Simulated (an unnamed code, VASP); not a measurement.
**Ti3Sn: VASP beside the unnamed code**

```
Ti Sn
1.0
     4.15693    0.00000    0.00000
     0.00000    4.15693    0.00000
     0.00000    0.00000    4.15693
Ti Sn
3 1
Cartesian
  2.0595 2.0854 0.0505
  2.0656 -0.0460 2.1398
  0.0140 2.0999 2.1320
  -0.0181 -0.0272 0.0707
```

Alike in both runs: task single point; functional LDA; k mesh 4 × 4 × 4; occupations fermi-dirac, width 0.05 eV; no spin polarisation.

```csv
,VASP,unnamed code
version,VASP 6.6.1,unnamed code
potentials or method,"VASP PAW LDA potentials, release 64 (Ti_sv, Sn_d)","plane waves, PAW"
plane-wave cutoff (eV),520,420
valence electrons in the cell,50,50
```

```csv
,VASP,unnamed code,unnamed code less VASP
rms of the force components (eV/Å),0.140,0.139,-0.0009
```

LDA's correlation is that of Perdew and Zunger in VASP and of Perdew and Wang (1992) in the unnamed code. Atom by atom the forces differ by 0.001 eV/Å (rms over components).

The k mesh is coarse, so the values compare programs but aren't converged.
